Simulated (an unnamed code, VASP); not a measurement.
LaBe2: VASP beside the unnamed code

```xyz
6
Lattice="-2.2171 3.6387 3.2340 2.2171 -3.6387 3.2340 2.2171 3.6387 -3.2340" Properties=species:S:1:pos:R:3 pbc="T T T"
La    0.0000    1.8193    0.4642
La    2.2171    1.8193    2.7698
Be    0.0000    0.6175    4.2298
Be    2.2171    3.0211   -0.9958
Be    2.2171   -0.6175    0.9958
Be    0.0000    4.2562    2.2383
```

Change from the starting cell: species swapped into the LuZn2 type (Imma, No. 74).

Alike in both runs: functional PBE; k mesh 8 × 8 × 8; occupations gaussian, width 0.1 eV; no spin polarisation.

The unnamed code relaxed the structure, and its values are those at the end. VASP's run is a single point on that final structure, the one shown.

|  | VASP | unnamed code |
| --- | --- | --- |
| version | VASP 6.6.1 | unnamed code |
| potentials or method | VASP PAW PBE potentials, release 64 (La, Be) | scalar-relativistic, plane waves, PAW |
| plane-wave cutoff (eV) | 520 | 420 |
| valence electrons in the cell | 30 | 30 |

The unnamed code gave:

```
gap on the k mesh at the Fermi level (eV) : none
pressure (GPa)                            : 0.0
rms of the force components (eV/Å)        : 0.000
```

**Question.** What did VASP give for the same quantities?

**Answer.** gap on the k mesh at the Fermi level (eV): none; pressure (GPa): 0.0; rms of the force components (eV/Å): 0.004.

A gap of «none» marks a metal or a gap that the smearing closes.

Neither program's run includes spin-orbit coupling.

Cost of the runs:

- unnamed code: 97 s of wall time on 1 thread of an Intel Xeon at 2.7 GHz, started by `dft run input.yaml --threads 1 --pin off --max-ram 2560MiB --backend cpu --events-out ev --progress --plain --runs-dir out`.

Each run was timed once on a host shared with other jobs, which can slow it. The unnamed code's time covers its whole relaxation, of 6 steps. The unnamed code was a development build. These times show the scale of the cost.
